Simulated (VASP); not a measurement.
# InP (F-43m) in VASP: G0W0 quasiparticle levels with PBE

Aim: the G0W0 quasiparticle levels of InP with PBE.

Program: VASP 6.6.1. These are calculated values, not measurements. Logs are shortened: lines on timing, memory, paths and dates and some standing lists are left out, and cuts for length are marked.

### 1 The cell of the first run

Symmetry: F-43m, No. 216, cubic system. Conventional cell: a = 5.908 Å, b = 5.908 Å, c = 5.908 Å, α = 90.00°, β = 90.00°, γ = 90.00°. Within 3.4 Å of In (site symmetry -43m) lie 4 P at 2.56 Å. Within 3.4 Å of P (site symmetry -43m) lie 4 In at 2.56 Å.

### 2 G0W0 quasiparticle levels, PBE

File POSCAR:

```
InP
1.0
    0.0000000000      2.9537876370      2.9537876370
    2.9537876370      0.0000000000      2.9537876370
    2.9537876370      2.9537876370      0.0000000000
In P
1 1
Direct
    0.0000000000      0.0000000000      0.0000000000
    0.2500000000      0.2500000000      0.2500000000
```

File INCAR.step1:

```
PREC     = Accurate       # precision mode
ENCUT    = 500            # plane-wave cutoff, eV
EDIFF    = 1E-8           # SCF threshold, eV
ISMEAR   = 0              # smearing method
SIGMA    = 0.01           # smearing width, eV
LREAL    = F              # projectors in reciprocal space
LASPH    = T              # aspherical terms in the spheres
NELM     = 80             # most SCF steps
ALGO     = Normal         # electronic algorithm
LWAVE    = T              # write WAVECAR
LCHARG   = F              # write CHGCAR
GGA      = PE             # functional
```

File INCAR.step2:

```
PREC     = Accurate       # precision mode
ENCUT    = 500            # plane-wave cutoff, eV
EDIFF    = 1E-8           # SCF threshold, eV
ISMEAR   = 0              # smearing method
SIGMA    = 0.01           # smearing width, eV
LREAL    = F              # projectors in reciprocal space
LASPH    = T              # aspherical terms in the spheres
NELM     = 1              # most SCF steps
ALGO     = Exact          # electronic algorithm
LWAVE    = T              # write WAVECAR
LCHARG   = F              # write CHGCAR
GGA      = PE             # functional
NBANDS   = 224            # bands
LOPTICS  = T              # frequency-dependent dielectric function
ISTART   = 1
```

File INCAR.step3:

```
PREC     = Accurate       # precision mode
ENCUT    = 500            # plane-wave cutoff, eV
EDIFF    = 1E-8           # SCF threshold, eV
ISMEAR   = 0              # smearing method
SIGMA    = 0.01           # smearing width, eV
LREAL    = F              # projectors in reciprocal space
LASPH    = T              # aspherical terms in the spheres
ALGO     = EVGW0          # electronic algorithm
LWAVE    = F              # write WAVECAR
LCHARG   = F              # write CHGCAR
GGA      = PE             # functional
NELMGW   = 1            
NBANDS   = 224            # bands
ENCUTGW  = 150.0          # cutoff of the response function
NOMEGA   = 96             # frequency points
PRECFOCK = Fast         
ISTART   = 1            
NBANDSGW = 17           
OMEGAMAX = 20
```

File KPOINTS:

```
regular mesh
0
Gamma
  4 4 4
```

Potentials or basis: VASP PAW PBE potentials, release 64 (In_d_GW, P_GW).

Started as:

```sh
$ cat potpaw_PBE.64/In_d_GW/POTCAR potpaw_PBE.64/P_GW/POTCAR > POTCAR
$ cp INCAR.step1 INCAR
$ mpirun -np 1 vasp_std > vasp.out
$ cp INCAR.step2 INCAR
$ mpirun -np 1 vasp_std > vasp.out
$ cp INCAR.step3 INCAR
$ mpirun -np 1 vasp_std > vasp.out
```

OUTCAR:

```text
PREC = Accurate
   ENCUT = 500
   EDIFF = 1E-8
   ISMEAR = 0
   LREAL = F
   LASPH = T
   GGA = PE
   NELMGW = 1
   ENCUTGW = 150.0
   PRECFOCK = Fast
   ISTART = 1

 ion  position               nearest neighbor table
   1  0.000  0.000  0.000-   2 2.56   2 2.56   2 2.56   2 2.56
   2  0.250  0.250  0.250-   1 2.56   1 2.56   1 2.56   1 2.56

  LATTYP: Found a face centered cubic cell.
 ALAT       =     5.9075752740

  Lattice vectors:

 A1 = (   0.0000000000,   2.9537876370,   2.9537876370)
 A2 = (   2.9537876370,   0.0000000000,   2.9537876370)
 A3 = (   2.9537876370,   2.9537876370,   0.0000000000)

Analysis of symmetry for initial positions (statically):
=====================================================================
 Subroutine PRICEL returns:
 Original cell was already a primitive cell.

 Routine SETGRP: Setting up the symmetry group for a
 face centered cubic supercell.

 Subroutine GETGRP returns: Found 24 space group operations
 (whereof 24 operations were pure point group operations)
 out of a pool of 48 trial point group operations.

The static configuration has the point symmetry T_d .

Analysis of symmetry for dynamics (positions and initial velocities):
=====================================================================
 Subroutine PRICEL returns:
 Original cell was already a primitive cell.

 Routine SETGRP: Setting up the symmetry group for a
 face centered cubic supercell.

 Subroutine GETGRP returns: Found 24 space group operations
 (whereof 24 operations were pure point group operations)
 out of a pool of 48 trial point group operations.

The dynamic configuration has the point symmetry T_d .

 Subroutine INISYM returns: Found 24 space group operations
 (whereof 24 operations are pure point group operations),
 and found     1 'primitive' translations

----------------------------------------------------------------------------------------

                                     Primitive cell

  volume of cell :      51.5428

  direct lattice vectors                    reciprocal lattice vectors
     0.000000000  2.953787637  2.953787637    -0.169274187  0.169274187  0.169274187
     2.953787637  0.000000000  2.953787637     0.169274187 -0.169274187  0.169274187
     2.953787637  2.953787637  0.000000000     0.169274187  0.169274187 -0.169274187

  length of vectors
     4.177286537  4.177286537  4.177286537     0.293191492  0.293191492  0.293191492

  position of ions in fractional coordinates (direct lattice)
     0.000000000  0.000000000  0.000000000
     0.250000000  0.250000000  0.250000000

  ion indices of the primitive-cell ions
   primitive index   ion index
                 1           1
                 2           2

----------------------------------------------------------------------------------------

 KPOINTS: regular mesh

Automatic generation of k-mesh.
 Grid dimensions read from file:
 generate k-points for:    4    4    4

 Generating k-lattice:

  Cartesian coordinates                     Fractional coordinates (reciprocal lattice)
    -0.042318547  0.042318547  0.042318547     0.250000000  0.000000000  0.000000000
     0.042318547 -0.042318547  0.042318547     0.000000000  0.250000000  0.000000000
     0.042318547  0.042318547 -0.042318547     0.000000000  0.000000000  0.250000000

  Length of vectors
     0.073297873  0.073297873  0.073297873

  Shift w.r.t. Gamma in fractional coordinates (k-lattice)
     0.000000000  0.000000000  0.000000000

 Subroutine IBZKPT returns following result:
 ===========================================

 Found      8 irreducible k-points:

 Following reciprocal coordinates:
            Coordinates               Weight
  0.000000  0.000000  0.000000      1.000000
  0.250000  0.000000  0.000000      8.000000
  0.500000  0.000000  0.000000      4.000000
  0.250000  0.250000  0.000000      6.000000
  0.500000  0.250000  0.000000     24.000000
 -0.250000  0.250000  0.000000     12.000000
  0.500000  0.500000  0.000000      3.000000
 -0.250000  0.500000  0.250000      6.000000
   k-points           NKPTS =      8   k-points in BZ     NKDIM =     64   number of bands    NBANDS=    224
   number of dos      NEDOS =    301   number of ions     NIONS =      2
   total plane-waves  NPLWV =  27000
   dimension x,y,z NGX =    30 NGY =   30 NGZ =   30
   dimension x,y,z NGXF=    60 NGYF=   60 NGZF=   60
   ions per type =               1   1
   NGX,Y,Z   is equivalent  to a cutoff of  11.94, 11.94, 11.94 a.u.
   NGXF,Y,Z  is equivalent  to a cutoff of  23.88, 23.88, 23.88 a.u.
 SYSTEM =  unknown system
   PREC   = accura    normal or accurate (medium, high low for compatibility)
   ISTART =      1    job   : 0-new  1-cont  2-samecut
   ICHARG =      0    charge: 1-file 2-atom 10-const
   ISPIN  =      1    spin polarized calculation?
   LNONCOLLINEAR =      F non collinear calculations
   LSORBIT =      F    spin-orbit coupling
   LASPH  =      T    aspherical Exc in radial PAW
   ENCUT  =  500.0 eV  36.75 Ry    6.06 a.u.   7.62  7.62  7.62*2*pi/ulx,y,z
   NELM   =     60;   NELMIN=  2; NELMDL=  0     # of ELM steps
   EDIFF  = 0.1E-07   stopping-criterion for ELM
   LREAL  =      F    real-space projection
   EDIFFG = 0.1E-06   stopping-criterion for IOM
   NSW    =      0    number of steps for IOM
   IBRION =     -1    ionic relax: 0-MD 1-quasi-New 2-CG
   NFREE  =      0    steps in history (QN), initial steepest desc. (CG)
   ISIF   =      0    stress and relaxation
   ISYM   =      3    0-nonsym 1-usesym 2-fastsym
   POTIM  = 0.5000    time-step for ionic-motion
   TEBEG  =    0.0;   TEEND  =   0.0 temperature during run
   PSTRESS=    0.0 pullay stress
   NELECT =      18.0000    total number of electrons
   NUPDOWN=      -1.0000    fix difference up-down
   EMIN   =  10.00;   EMAX   =-10.00  energy-range for DOS
   EFERMI =   0.00;   METHOD = LEGACY
   ISMEAR =     0;   SIGMA  =   0.01  broadening in eV -4-tet -1-fermi 0-gaus
   EFERMI_NEDOS =   21; number of points for ismear=-14 and -15
   IALGO  =     38    algorithm
   IMIX   =      4    mixing-type and parameters
     AMIX     =   0.40;   BMIX     =  1.00
     AMIX_MAG =   1.60;   BMIX_MAG =  1.00
  volume/ion in A,a.u.               =      25.77       173.91
  Fermi-wavevector in a.u.,A,eV,Ry     =   1.152860  2.178589 18.083301  1.329085
  Thomas-Fermi vector in A             =   2.289508
   LORBIT       =      0    0 simple, 1 ext, 2 COOP (PROOUT), +10 PAW based schemes
   GGA     = PE    functional components
   LHFCALC =     T    Hartree Fock is set to
   PRECFOCK=fast      Normal, Fast or Accurate (Low or Medium for compatibility)
   ENCUT4O =  -1.0   cutoff for four orbital integrals eV
   NKREDX  =     1    reduce k-point grid by
   NKREDY  =     1    reduce k-point grid by
   NKREDZ  =     1    reduce k-point grid by
   AEXX    =    1.0000 exact exchange contribution
   HFSCREEN=    0.0000 screening length (either q_TF or 0.3 A-1)
   HFSCREENC=   0.0000 screening length for correlation (either q_TF or 0.3 A-1)
   ENCUTFOCK=  -1.0 apply spherical cutoff to Coloumb kernel
   IVDW    =     0    specifies the selected vdW correction
   LEPSILON=     F    determine dielectric tensor
   LRPA    =     F    only Hartree local field effects (RPA)
   LRPAFORCE           =     F    calculate RPA forces
   ENCUTGW             = 150.0    cutoff for response function in eV
   ENCUTGWSOFT         = 120.0    soft cutoff for Coulomb kernel in GW response function in eV
   ENCUTLF             =  -1.0    cutoff for local field effects
   NELMGW              =     1    number of iterations in solving QP/BSE equation
   NELMHF              =     1    number of iterations in the inner HF iteration
   NKREDLFX            =     1    NKREDLFY  =   1   NKREDLFZ  =   1
 non-spin polarized calculation
 Gauss-broadening in eV      SIGMA  =   0.01
  energy-cutoff  :      500.00
  volume of cell :       51.54
 maximum number of plane-waves:      1363
  NGX = 18; NGY = 18; NGZ = 18
   NGX = 15   NGY = 15   NGZ = 15
 maximum number of plane-waves:       228
 NGX is ok and might be reduce to    18

 QP shifts <psi_nk| G(iteration)W_0 |psi_nk>: iteration 1
 for sc-GW calculations column KS-energies equals QP-energies in previous step
 and V_xc(KS)=  KS-energies - (<T + V_ion + V_H > + <T+V_H+V_ion>^1  + <V_x>^1)

 k-point   1 :       0.0000    0.0000    0.0000
  band No.  KS-energies  QP-energies   sigma(KS)   V_xc(KS)     V^pw_x(r,r')   Z            occupation Imag(sigma)

      1     -10.4728     -12.5369     -19.5869     -16.6011     -25.3349       0.6913       2.0000       0.1984
      2     -10.4728     -12.5369     -19.5869     -16.6011     -25.3349       0.6913       2.0000       0.1984
      3     -10.4728     -12.5369     -19.5869     -16.6011     -25.3349       0.6913       2.0000       0.1984
      4     -10.3349     -12.4349     -19.7117     -16.6838     -25.3547       0.6936       2.0000       0.1286
      5     -10.3349     -12.4349     -19.7117     -16.6838     -25.3547       0.6936       2.0000       0.1286
      6      -7.6314      -8.0075     -11.8994     -11.2685     -18.1937       0.5962       2.0000       0.8379
[... 9 lines left out ...]
     16      13.0875      13.1780      -9.9971     -10.1221      -4.5205       0.7240       0.0000      -0.2497
     17      14.8452      14.5679      -7.8784      -7.5024      -2.2235       0.7376       0.0000      -0.4306

 k-point   2 :       0.2500    0.0000    0.0000
  band No.  KS-energies  QP-energies   sigma(KS)   V_xc(KS)     V^pw_x(r,r')   Z            occupation Imag(sigma)

      1     -10.5272     -12.5203     -19.3809     -16.4754     -25.2042       0.6860       2.0000       0.2173
      2     -10.4515     -12.5263     -19.6160     -16.6242     -25.3548       0.6935       2.0000       0.1955
      3     -10.4515     -12.5263     -19.6160     -16.6242     -25.3548       0.6935       2.0000       0.1955
      4     -10.3324     -12.4326     -19.7123     -16.6866     -25.3601       0.6941       2.0000       0.1302
      5     -10.3324     -12.4326     -19.7123     -16.6866     -25.3601       0.6941       2.0000       0.1302
      6      -6.9810      -7.4183     -12.2479     -11.5588     -18.2581       0.6345       2.0000       0.8233
[... 9 lines left out ...]
     16      12.8040      12.4940      -7.6978      -7.2772      -2.2952       0.7369       0.0000      -0.2760
     17      15.9381      15.7642      -8.8770      -8.6392      -2.8655       0.7314       0.0000      -0.5103

 k-point   3 :       0.5000    0.0000    0.0000
  band No.  KS-energies  QP-energies   sigma(KS)   V_xc(KS)     V^pw_x(r,r')   Z            occupation Imag(sigma)
[... 85 lines left out ...]
      1     -10.6396     -12.5554     -19.1531     -16.3333     -25.0682       0.6794       2.0000       0.2444
      2     -10.3808     -12.4619     -19.6097     -16.5993     -25.2702       0.6913       2.0000       0.1391
      3     -10.3772     -12.4686     -19.7253     -16.7177     -25.4422       0.6954       2.0000       0.1836
      4     -10.3772     -12.4686     -19.7253     -16.7177     -25.4422       0.6954       2.0000       0.1836
      5     -10.3027     -12.4055     -19.7451     -16.7218     -25.3987       0.6955       2.0000       0.1292
      6      -5.3510      -5.7919     -13.0400     -12.3751     -18.5253       0.6632       2.0000       0.6650
[... 9 lines left out ...]
     16      15.4040      15.4417     -10.2701     -10.3218      -4.2425       0.7294       0.0000      -0.4753
     17      15.4040      15.4417     -10.2701     -10.3218      -4.2425       0.7294       0.0000      -0.4753

 k-point   8 :      -0.2500    0.5000    0.2500
  band No.  KS-energies  QP-energies   sigma(KS)   V_xc(KS)     V^pw_x(r,r')   Z            occupation Imag(sigma)

      1     -10.6082     -12.5172     -19.1735     -16.3622     -25.0979       0.6790       2.0000       0.2469
      2     -10.4181     -12.4963     -19.6637     -16.6596     -25.3817       0.6918       2.0000       0.1794
      3     -10.3849     -12.4710     -19.6845     -16.6827     -25.4009       0.6949       2.0000       0.1821
      4     -10.3530     -12.4406     -19.6864     -16.6667     -25.3449       0.6913       2.0000       0.1348
      5     -10.3209     -12.4190     -19.7167     -16.6948     -25.3703       0.6943       2.0000       0.1310
      6      -5.2798      -5.7285     -13.1794     -12.5084     -18.6516       0.6686       2.0000       0.6577
[... 9 lines left out ...]
     16      15.6124      15.7345     -10.3233     -10.4936      -3.9845       0.7172       0.0000      -0.5113
     17      15.6237      15.5055      -9.4467      -9.2845      -3.3780       0.7290       0.0000      -0.5110
```

Wall time 11 min (1 thread of Intel Xeon Platinum 8375C at 2.90GHz (Ice Lake), shared host); peak memory 0.67 GiB.

What came out:

```yaml
Quasiparticle_gap: 1.08 eV
Least_direct_quasiparticle_gap: 1.08 eV
Band_gap_of_the_starting_levels_on_the_mesh: 0.57 eV
Least_direct_gap_of_the_starting_levels_on_the_mesh: 0.57 eV
```

Caveat: the k points lie up to 0.46 Å⁻¹ apart; bands, screening cutoff and mesh are small and nothing is extrapolated, so the quasiparticle values aren't converged; spin-orbit coupling is left out, which moves the levels of the heavy elements.
